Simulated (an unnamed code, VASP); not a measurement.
# Two plane-wave programs on Ni

POSCAR

```
Ni
1.0
   -1.3837154700      1.3837154700      1.3837154700
    1.3837154700     -1.3837154700      1.3837154700
    1.3837154700      1.3837154700     -1.3837154700
Ni
1
Direct
    0.0000000000      0.0000000000      0.0000000000
```

The input INCAR.step1:

```
SYSTEM = Ni
ALGO = Normal ; EDIFF = 1E-5
ENCUT = 600 ; GGA = PE
ISMEAR = -1 ; ISPIN = 2
LASPH = .TRUE. ; LCHARG = .FALSE.
LMAXMIX = 4 ; LORBIT = 11
LREAL = .FALSE. ; LWAVE = .TRUE.
MAGMOM = 1 ; NBANDS = 15
NELM = 150 ; PREC = Accurate
SIGMA = 0.05
```

File INCAR.step2:

```
SYSTEM = Ni
ALGO = Normal ; EDIFF = 1E-6
EDIFFG = -0.01 ; ENCUT = 600
GGA = PE ; HFSCREEN = 0.2079
IBRION = 2 ; ISIF = 3
ISMEAR = -1 ; ISPIN = 2
ISTART = 1 ; LASPH = .TRUE.
LCHARG = .FALSE. ; LHFCALC = .TRUE.
LMAXMIX = 4 ; LORBIT = 11
LREAL = .FALSE. ; LWAVE = .FALSE.
MAGMOM = 1 ; NELM = 150
NSW = 60 ; PREC = Accurate
PRECFOCK = Normal ; SIGMA = 0.05
```

The input KPOINTS:

```
k-points
0
G
  7 7 7
  0 0 0
```

The input input:

```
crystal:
  lattice:
    - [-1.38371547, 1.38371547, 1.38371547]
    - [1.38371547, -1.38371547, 1.38371547]
    - [1.38371547, 1.38371547, -1.38371547]
  atoms:
    - { symbol: Ni, position: [0.0, 0.0, 0.0], spin: 1.0 }
hamiltonian:
  xc: hse06
  pseudopotentials: { kind: paw }
magnetization:
  spin_polarized: true
kpoints:
  mp_grid: { grid: [7, 7, 7] }
scf:
  occupations: { method: fermi_dirac, width: 0.05 }
output:
  forces: true
  stress: true
  eigenvalues: true
relax:
  f_tol: 0.01
  max_steps: 40
  cell: { stress_tol: 0.05 }
```

Alike in both runs: task relaxation of cell and atoms; functional HSE06; k mesh 7 × 7 × 7; occupations fermi-dirac, width 0.05 eV; collinear spin.

|  | VASP | unnamed code |
| --- | --- | --- |
| version | VASP 6.6.1 | unnamed code |
| potentials or method | VASP PAW PBE potentials, release 64 (Ni) | unnamed-code PAW |
| plane-wave cutoff (eV) | 600 | 420 |
| valence electrons in the cell | 10 | 18 |

VASP gave:

```
gap on the k mesh at the Fermi level, each at its own relaxed structure (eV)  : none
net moment per atom (μB)                                                      : 0.86
size of the moment on the site where the two differ most (μB)                 : 0.87
relaxed volume (Å³/atom)                                                      : 10.95
relaxed length of the cell vector where the two differ most in proportion (Å) : 2.423
```

**Question.** Which values does the unnamed code return?

**Answer.** gap on the k mesh at the Fermi level, each at its own relaxed structure (eV): none; net moment per atom (μB): 0.86; size of the moment on the site where the two differ most (μB): 0.94; relaxed volume (Å³/atom): 10.92; relaxed length of the cell vector where the two differ most in proportion (Å): 2.421.

Site moments also hang on the region over which each program counts them. A gap of «none» marks a metal or a gap that the smearing closes. VASP's potentials hold 10 valence electrons a cell and the unnamed code's 18, so a difference there can come from the potentials and not from the codes.

The k mesh is coarse, so the values compare programs but aren't converged. Noted on the unnamed code's run: the magnetic or orbital state may not be the lowest; the plane-wave basis is chosen anew once the cell has moved, so the energies of steps on either side of that aren't comparable.

Time and hardware:

- unnamed code: 85 s of wall time on 1 NVIDIA H100 GPU, with 2 threads of an AMD EPYC 7R13 (Zen 3).

Each run was timed once on a shared host, so it is rough. The unnamed code's time covers its whole relaxation, of 7 steps. The unnamed code was a development build.
